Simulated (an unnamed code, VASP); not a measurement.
# TaC in VASP and in the unnamed code

```
Ta C
1.0
     0.00000    2.19296    2.19296
     2.19296    0.00000    2.19296
     2.19296    2.19296    0.00000
Ta C
1 1
Cartesian
  0.0000 0.0000 0.0000
  2.1930 2.1930 2.1930
```

Alike in both runs: task single point; functional LDA; k mesh 10 × 10 × 10; occupations fermi-dirac, width 0.05 eV; no spin polarisation.

|  | VASP | unnamed code |
| --- | --- | --- |
| version | VASP 6.6.1 | unnamed code |
| potentials or method | VASP PAW LDA potentials, release 64 (Ta_pv, C) | unnamed-code PAW |
| plane-wave cutoff (eV) | 600 | 420 |
| valence electrons in the cell | 15 | 17 |

VASP gave:

| Quantity | Value |
| --- | --- |
| gap on the k mesh at the Fermi level (eV) | none |
| pressure (GPa) | 8.9 |

Q: Estimate the unnamed code's values.

A: gap on the k mesh at the Fermi level (eV): none; pressure (GPa): 7.0.

LDA's correlation is that of Perdew and Zunger in VASP and of Perdew and Wang (1992) in the unnamed code. A gap of «none» marks a metal or a gap that the smearing closes. VASP's potentials hold 15 valence electrons a cell and the unnamed code's 17, so a difference there can come from the potentials and not from the codes.

Spin-orbit coupling is off throughout.

Cost of the runs:

- unnamed code: 1 s of wall time on 1 thread of an Intel Xeon at 2.3 GHz, started by `dft run input.yaml --threads 1 --pin off --max-ram 3584MiB --backend cpu --events-out ev --progress --plain --runs-dir out`.

Each run was timed once on a shared host, so it is rough. A run may also have computed things that aren't shown. The unnamed code was a development build. These times show the scale of the cost.
